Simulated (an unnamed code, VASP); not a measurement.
Hf4N: VASP beside the unnamed code

File INCAR:

```
SYSTEM = Hf4N
  ALGO = Normal
  DIPOL = 0.5 0.5 0.307
  EDIFF = 1E-7
  ENCUT = 520
  GGA = PE
  IDIPOL = 3
  ISIF = 2
  ISMEAR = 0
  IVDW = 12
  LASPH = .True.
  LCHARG = .False.
  LDIPOL = .True.
  LREAL = .False.
  LWAVE = .False.
  NBANDS = 56
  NELM = 100
  PREC = Accurate
  SIGMA = 0.1
```

File KPOINTS:

```
k-points
0
Gamma
  4 6 1
  0 0 0
```

POSCAR

```
Hf4N
1.0
    6.3423521406      0.0000000000      0.0000000000
    0.0000000000      5.0167614026      0.0000000000
    0.0000000000      0.0000000000     22.1665201410
Hf N
8 2
Direct
    0.0000000000      0.7500000000      0.1804523206
    0.5000000000      0.7500000000      0.1804523206
    0.2500000000      0.2500000000      0.2217506242
    0.7500000000      0.2500000000      0.2217506242
    0.2500000000      0.7500000000      0.2964821324
    0.7500000000      0.7500000000      0.2964821324
    0.0000000000      0.2500000000      0.3368377216
    0.5000000000      0.2500000000      0.3368377216
    0.0000000000      0.7500000000      0.4721769621
    0.0000000000      0.7500000000      0.5218013503
```

Input for the unnamed code:

```yaml
crystal:
  lattice:
    - [6.3423521406, 0.0, 0.0]
    - [0.0, 5.0167614026, 0.0]
    - [0.0, 0.0, 22.166520141]
  atoms:
    - { symbol: Hf, position: [0.0, 0.75, 0.1804523206] }
    - { symbol: Hf, position: [0.5, 0.75, 0.1804523206] }
    - { symbol: Hf, position: [0.25, 0.25, 0.2217506242] }
    - { symbol: Hf, position: [0.75, 0.25, 0.2217506242] }
    - { symbol: Hf, position: [0.25, 0.75, 0.2964821324] }
    - { symbol: Hf, position: [0.75, 0.75, 0.2964821324] }
    - { symbol: Hf, position: [0.0, 0.25, 0.3368377216] }
    - { symbol: Hf, position: [0.5, 0.25, 0.3368377216] }
    - { symbol: "N", position: [0.0, 0.75, 0.4721769621] }
    - { symbol: "N", position: [0.0, 0.75, 0.5218013503] }
basis:
  ecutwfc: 420
kpoints:
  mp_grid: { grid: [4, 6, 1] }
hamiltonian:
  xc: pbe
  dispersion: d3bj
scf:
  occupations: { method: gaussian, width: 0.1 }
output:
  forces: true
  eigenvalues: true
efield:
  axis: 3
  dipole_correction: true
  ramp_width: 0.04
```

Alike in both runs: task single point; functional PBE; dispersion D3(BJ); k mesh 4 × 6 × 1; occupations gaussian, width 0.1 eV; no spin polarisation.

```csv
,VASP,unnamed code
version,VASP 6.6.1,unnamed code
potentials or method,"VASP PAW PBE potentials, release 64 (Hf_pv, N)","scalar-relativistic, plane waves, PAW"
plane-wave cutoff (eV),520,420
valence electrons in the cell,90,218
```

The unnamed code gave:

```
gap on the k mesh at the Fermi level (eV) : none
rms of the force components (eV/Å)        : 0.139
```

Question: What did VASP give for the same quantities?

Answer: gap on the k mesh at the Fermi level (eV): none; rms of the force components (eV/Å): 0.597.

Atom by atom the forces differ by 0.464 eV/Å (rms over components). A gap of «none» marks a metal or a gap that the smearing closes. One of these differences is far larger than is usual between the two programs; its cause wasn't traced. VASP's potentials hold 90 valence electrons a cell and the unnamed code's 218, so a difference there can come from the potentials and not from the codes.

Spin-orbit coupling is off throughout. Noted on VASP's run: the standard files for N, O and F lose accuracy on very short bonds.

How long it took:

- unnamed code: 54 s of wall time on 4 threads of an Arm Neoverse N1, started by `dft run input.yaml --threads 4 --pin off --max-ram 12288MiB --backend cpu --events-out ev --progress --plain --runs-dir out`.

Each run was timed once on a host shared with other jobs, which can slow it. A time includes anything else that the run computed. The unnamed code was a development build.
